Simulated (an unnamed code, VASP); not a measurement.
**One calculation of AlP, two programs**

```
P Al
1.0
     0.00000    2.66986    2.66986
     2.66986    0.00000    2.66986
     2.66986    2.66986    0.00000
P Al
1 1
Direct
  0.75000 0.75000 0.75000
  0.00000 0.00000 0.00000
```

Alike in both runs: task single point; functional PBE; k mesh 8 × 8 × 8; occupations fermi-dirac, width 0.05 eV; no spin polarisation.

|  | VASP | unnamed code |
| --- | --- | --- |
| version | VASP 6.6.1 | unnamed code |
| potentials or method | VASP PAW PBE potentials, release 64 (P, Al) | unnamed-code PAW |
| plane-wave cutoff (eV) | 500 | 420 |
| valence electrons in the cell | 8 | 8 |

```tsv
	VASP	unnamed code	unnamed code less VASP
gap on the k mesh at the Fermi level (eV)	1.44	1.44	+0.003
least direct gap on the mesh (eV)	3.68	3.68	-0.001
pressure (GPa)	9.2	9.3	+0.12
```

Cost of the runs:

|  | VASP | unnamed code |
| --- | --- | --- |
| wall time | not given | 0.88 s |
| run on | 1 core | 1 thread |
| processor | Intel Xeon Platinum 8375C (Ice Lake) | Intel Xeon at 2.3 GHz |
| launch command | `mpirun -np 1 vasp_std > vasp.out` | `dft run input.yaml --threads 1 --pin off --max-ram 3584MiB --backend cpu --events-out ev --progress --plain --runs-dir out` |

Each time is that of a single run on a shared host, so it is rough. A run may also have computed things that aren't shown. The unnamed code was a development build.
